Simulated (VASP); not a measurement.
BeSe:

```
Be Se
1.0
     0.00000    2.53500    2.53500
     2.53500    0.00000    2.53500
     2.53500    2.53500    0.00000
Be Se
1 1
Direct
  0.00000 0.00000 0.00000
  0.75000 0.75000 0.75000
```

| Item | Value |
| --- | --- |
| Program | VASP 6.6.1 |
| Task | relaxation of cell and atoms |
| Functional | PBE |
| Dispersion | D4 |
| Potentials or basis | VASP PAW PBE potentials, release 64 (Be, Se) |
| Cutoff | 600 eV |
| k mesh | 6 × 6 × 6 |
| Occupations | gaussian, width 0.05 eV |
| Spin | no spin polarisation |

At the start: pressure 3.0 GPa; volume 16.29 Å³/atom.

Q: Where does the relaxation end?

A: Over 3 steps the energy falls by 5.1 meV/atom and the volume is 16.86 Å³/atom (+3.5 %); space group F-43m (No. 216, to 0.1 Å) before and after.

The path:
```tsv
step	energy change (eV)	largest force (eV/Å)	pressure (GPa)	volume (Å³)
1	0.0000	0.0000	2.97	32.58
2	-0.0095	0.0000	-0.71	34.03
3	-0.0102	0.0000	0.01	33.72
```

Final structure:
```
Be Se
1.0
     0.00000    2.56416    2.56416
     2.56416    0.00000    2.56416
     2.56416    2.56416    0.00000
Be Se
1 1
Direct
  0.00000 0.00000 0.00000
  0.75000 0.75000 0.75000
```

The PBE+D4 cell relaxation behind this (2 atoms in its input) took 38 s on one MPI rank of Intel Xeon 8259CL. Launch command: `mpirun -np 1 vasp_std > vasp.out`. The host was shared with other jobs.
